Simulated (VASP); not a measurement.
# BeTe (Imm2) in VASP: settings compared

The runs below take BeTe through single point, with PBE, r2SCAN.

Program: VASP 6.6.1. These are calculated values, not measurements. Logs are shortened: lines on timing, memory, paths and dates and some standing lists are left out, and cuts for length are marked.

## 1. The cell of the first run

Symmetry: Imm2, No. 44, orthorhombic system. The conventional cell has a = 3.959 Å, b = 4.041 Å, c = 5.657 Å, α = 90.00°, β = 90.00°, γ = 90.00°. Be (site symmetry mm2) has 4 Te at 2.44 to 2.46 Å within 3.2 Å. Te (site symmetry mm2) has 4 Be at 2.44 to 2.46 Å within 3.2 Å.

## 2. Single point, PBE (shear xy strain +2.0%)

The input, INCAR:

```
SYSTEM = BeTe
PREC = Accurate
ENCUT = 600
EDIFF = 1E-6
ISMEAR = -1
SIGMA = 0.02
LREAL = .False.
LASPH = .True.
NELM = 120
ALGO = Normal
ISIF = 2
LWAVE = .False.
LCHARG = .False.
GGA = PE
NBANDS = 11
GGA_COMPAT = .False.
```

The input, KPOINTS:

```
regular mesh
0
Gamma
  8 8 8
  0 0 0
```

The input, POSCAR:

```
BeTe
1.0
    0.0289933921      2.8286236224      2.8286236224
    2.8286236224      0.0289933921      2.8286236224
    2.8576170145      2.8576170145      0.0000000000
Be Te
1 1
Direct
    0.0011250289      0.0011250289     -0.0011250289
    0.2488749711      0.2488749711      0.2511250289
```

Potentials or basis: VASP PAW PBE potentials, release 64 (Be, Te).

Command:

```bash
> cat potpaw_PBE.64/Be/POTCAR potpaw_PBE.64/Te/POTCAR > POTCAR
> mpirun -np 1 vasp_std > vasp.out
```

OUTCAR:

```text
SYSTEM = BeTe
   PREC = Accurate
   ENCUT = 600
   EDIFF = 1E-6
   ISMEAR = -1
   LREAL = .False.
   LASPH = .True.
   NELM = 120
   ISIF = 2
   GGA = PE

 ion  position               nearest neighbor table
   1  0.001  0.001  0.999-   2 2.44   2 2.44   2 2.46   2 2.46
   2  0.249  0.249  0.251-   1 2.44   1 2.44   1 2.46   1 2.46

  LATTYP: Found a body centered orthorhombic cell.
 ALAT       =     3.9592750413
 B/A-ratio  =     1.0207123011
 C/A-ratio  =     1.4288593709

  Lattice vectors:

 A1 = (   2.8286236224,   0.0289933921,  -2.8286236224)
 A2 = (  -2.8286236224,  -0.0289933921,  -2.8286236224)
 A3 = (   0.0289933921,   2.8286236224,   2.8286236224)

Analysis of symmetry for initial positions (statically):
=====================================================================
 Subroutine PRICEL returns:
 Original cell was already a primitive cell.

 Routine SETGRP: Setting up the symmetry group for a
 body centered orthorhombic supercell.

 Subroutine GETGRP returns: Found  4 space group operations
 (whereof  4 operations were pure point group operations)
 out of a pool of  8 trial point group operations.

The static configuration has the point symmetry C_2v.

Analysis of symmetry for dynamics (positions and initial velocities):
=====================================================================
 Subroutine PRICEL returns:
 Original cell was already a primitive cell.

 Routine SETGRP: Setting up the symmetry group for a
 body centered orthorhombic supercell.

 Subroutine GETGRP returns: Found  4 space group operations
 (whereof  4 operations were pure point group operations)
 out of a pool of  8 trial point group operations.

The dynamic configuration has the point symmetry C_2v.

 Subroutine INISYM returns: Found  4 space group operations
 (whereof  4 operations are pure point group operations),
 and found     1 'primitive' translations

----------------------------------------------------------------------------------------

                                     Primitive cell

  volume of cell :      45.2595

  direct lattice vectors                    reciprocal lattice vectors
     0.028993392  2.828623622  2.828623622    -0.178595014  0.178595014  0.176764415
     2.828623622  0.028993392  2.828623622     0.178595014 -0.178595014  0.176764415
     2.857617015  2.857617015  0.000000000     0.174970963  0.174970963 -0.176764415

[... 88 lines left out ...]
   NFREE  =      0    steps in history (QN), initial steepest desc. (CG)
   ISIF   =      2    stress and relaxation
   ISYM   =      2    0-nonsym 1-usesym 2-fastsym
   POTIM  = 0.5000    time-step for ionic-motion
   TEBEG  =    0.0;   TEEND  =   0.0 temperature during run
   PSTRESS=    0.0 pullay stress
   NELECT =       8.0000    total number of electrons
   NUPDOWN=      -1.0000    fix difference up-down
   EMIN   =  10.00;   EMAX   =-10.00  energy-range for DOS
   EFERMI =   0.00;   METHOD = LEGACY
   ISMEAR =    -1;   SIGMA  =   0.02  broadening in eV -4-tet -1-fermi 0-gaus
   EFERMI_NEDOS =   21; number of points for ismear=-14 and -15
   IALGO  =     38    algorithm
   IMIX   =      4    mixing-type and parameters
     AMIX     =   0.40;   BMIX     =  1.00
     AMIX_MAG =   1.60;   BMIX_MAG =  1.00
  volume/ion in A,a.u.               =      22.63       152.71
  Fermi-wavevector in a.u.,A,eV,Ry     =   0.918759  1.736202 11.484921  0.844118
  Thomas-Fermi vector in A             =   2.043877
   LORBIT       =      0    0 simple, 1 ext, 2 COOP (PROOUT), +10 PAW based schemes
   GGA     = PE    functional components
   LHFCALC =     F    Hartree Fock is set to
   AEXX    =    0.0000 exact exchange contribution
   IVDW    =     0    specifies the selected vdW correction
   LEPSILON=     F    determine dielectric tensor
   LRPA    =     F    only Hartree local field effects (RPA)
 non-spin polarized calculation
  energy-cutoff  :      600.00
  volume of cell :       45.26
 maximum number of plane-waves:      1532
   NGX = 15   NGY = 15   NGZ = 17

 number of electron       8.0000000 magnetization

 Free energy of the ion-electron system (eV)
  ---------------------------------------------------
  ext. energy  EPLUGINS =         0.00000000
  ---------------------------------------------------
  free energy    TOTEN  =        -7.62129489 eV

  energy without entropy =       -7.62129489  energy(sigma->0) =       -7.62129489

 E-fermi :   5.4280     XC(G=0):  -9.0035

 val. band max:        5.0254394941   @ k =   0.0000   0.0000   0.0000
 cond. band min:       6.9284252102   @ k =   0.5000   0.5000   0.0000
 fundamental gap:      1.9029857161
 Fermi energy:         5.4279838844

 k-point     1 :       0.0000    0.0000    0.0000
  band No.  band energies     occupation
      1      -7.2620      2.00000
      2       4.8749      2.00000
      3       4.9445      2.00000
      4       5.0254      2.00000
      5       8.4559      0.00000
      6       8.4720      0.00000
      7       8.6687      0.00000
      8       8.7877      0.00000
      9      13.2502      0.00000
     10      15.1639      0.00000
     11      15.1700      0.00000
[... 309 lines left out ...]
 k-point    24 :       0.2500   -0.0000    0.1250
  band No.  band energies     occupation
      1      -6.7433      2.00000
      2       2.2798      2.00000
      3       3.8110      2.00000
      4       3.9757      2.00000
      5       8.2744      0.00000
      6       9.3225      0.00000
      7      10.2320      0.00000
      8      10.7533      0.00000
      9      13.3531      0.00000
     10      14.7412      0.00000
     11      15.1381      0.00000

 [... further k-points ...]

------------------------ aborting loop because EDIFF is reached ----------------------------------------

  FORCE on cell =-STRESS in cart. coord.  units (eV):
  Direction    XX          YY          ZZ          XY          YZ          ZX
  --------------------------------------------------------------------------------------
  -------------------------------------------------------------------------------------
  Total        0.1018976      0.1018976      0.0943043     -0.2925345      0.0000000      0.0000000
  in kB        3.6071546      3.6071546      3.3383518    -10.3556616      0.0000000      0.0000000
  external PRESSURE =       3.5175537 kB  Pullay stress =       0.0000000 kB

 VOLUME and BASIS-vectors are now :
 -----------------------------------------------------------------------------
  energy-cutoff  :      600.00
  volume of cell :       45.26
      direct lattice vectors                 reciprocal lattice vectors
     0.028993392  2.828623622  2.828623622    -0.178595014  0.178595014  0.176764415
     2.828623622  0.028993392  2.828623622     0.178595014 -0.178595014  0.176764415
     2.857617015  2.857617015  0.000000000     0.174970963  0.174970963 -0.176764415

 POSITION                                       TOTAL-FORCE (eV/Angst)
 -----------------------------------------------------------------------------------
      2.85762      2.85762      0.00636        -0.000000     -0.000000      0.006275
      1.42881      1.42881      1.40795         0.000000      0.000000     -0.006275
 -----------------------------------------------------------------------------------
    total drift:                                0.000000      0.000000     -0.000179

  FREE ENERGIE OF THE ION-ELECTRON SYSTEM (eV)
  ---------------------------------------------------
  free  energy   TOTEN  =        -7.6212948865 eV

  energy  without entropy=       -7.6212948865  energy(sigma->0) =       -7.62129489
```

stdout:

```text
POSCAR found type information on POSCAR BeTe
 POSCAR found :  2 types and       2 ions
 scaLAPACK will be used
 LDA part: xc-table for (Slater+PW92), standard interpolation
 POSCAR, INCAR and KPOINTS ok, starting setup
 FFT: planning ... GRIDC
 FFT: planning ... GRID_SOFT
 FFT: planning ... GRID
 WAVECAR not read
 entering main loop
```

Run time: 65 s. Hardware: 1 thread of Intel Xeon 8259CL, shared host; peak memory 0.22 GiB.

Results:

```yaml
Free_energy: -7.6213 eV
Pressure: 0.4 GPa
Largest_force: 0.006 eV/Å
Band_gap_on_the_k_mesh: 1.90 eV (least direct gap 3.43 eV)
```

Forces on the atoms (eV/Å):
```
Be   0.000  0.000  0.006
Te   0.000  0.000 -0.006
```

Caveat: the cell differs from its parent crystal (shear xy strain +2.0%); spin-orbit coupling is left out, which moves the levels of the heavy elements. A k mesh can miss the band edges.

## 3. Single point, r2SCAN (shear xy strain +2.0%)

POSCAR is that of step 2.

The input, INCAR.step1:

```
SYSTEM = BeTe
PREC = Accurate
ENCUT = 660
ISMEAR = 0
SIGMA = 0.01
LREAL = .FALSE.
LASPH = .TRUE.
NELM = 120
NBANDS = 11
GGA = PE
ALGO = Normal
EDIFF = 1E-5
LWAVE = .TRUE.
LCHARG = .FALSE.
GGA_COMPAT = .FALSE.
```

The input, INCAR.step2:

```
SYSTEM = BeTe
PREC = Accurate
ENCUT = 660
EDIFF = 1E-6
ISMEAR = 0
SIGMA = 0.01
LREAL = .FALSE.
LASPH = .TRUE.
NELM = 120
ALGO = Normal
ISIF = 2
LWAVE = .FALSE.
LCHARG = .FALSE.
METAGGA = R2SCAN
LMIXTAU = .TRUE.
NBANDS = 11
ISTART = 1
GGA_COMPAT = .FALSE.
```

The input, KPOINTS:

```
Automatic mesh
0
G
  8 8 8
  0 0 0
```

Potentials or basis: VASP PAW PBE potentials, release 64 (Be, Te).

Command:

```bash
> cat potpaw_PBE.64/Be/POTCAR potpaw_PBE.64/Te/POTCAR > POTCAR
> cp INCAR.step1 INCAR
> mpirun -np 1 vasp_std > vasp.out
> cp INCAR.step2 INCAR
> mpirun -np 1 vasp_std > vasp.out
```

It took 6.1 min on 1 thread of Intel Xeon 8259CL, shared host; peak memory 0.26 GiB.

The run converged. Its results:

- Free energy: -30.6826 eV
- Pressure: 0.2 GPa
- Band gap on the k mesh: 2.26 eV (least direct gap 3.85 eV)

Stress tensor (GPa, compression positive):
```
 0.20 -1.08  0.00
-1.08  0.20  0.00
 0.00  0.00  0.17
```

Levels at points of the mesh, in eV from the valence-band top:
| k point | band 1 | band 2 | band 3 | band 4 | band 5 | band 6 | band 7 | band 8 | band 9 |
| --- | --- | --- | --- | --- | --- | --- | --- | --- | --- |
| (0.00, 0.00, 0.00) | -12.78 | -0.16 | -0.09 | 0.00 | 3.85 | 3.88 | 4.05 | 4.39 | 8.94 |
| (0.50, 0.00, 0.00) | -11.33 | -5.75 | -1.30 | -1.26 | 3.34 | 4.86 | 4.94 | 8.34 | 11.61 |
| (0.50, 0.50, 0.00) | -10.85 | -5.35 | -2.89 | -2.66 | 2.26 | 2.96 | 10.34 | 10.46 | 12.36 |
| (0.00, 0.00, 0.50) | -11.41 | -5.77 | -1.20 | -1.15 | 3.52 | 4.94 | 5.02 | 8.45 | 11.51 |
| (0.50, 0.00, 0.50) | -10.85 | -5.35 | -2.78 | -2.78 | 2.29 | 2.93 | 10.37 | 10.39 | 12.38 |

Caveat: the cell differs from its parent crystal (shear xy strain +2.0%); the PAW data sets were made with another functional, which shifts forces and pressure a little; spin-orbit coupling is left out, which moves the levels of the heavy elements.
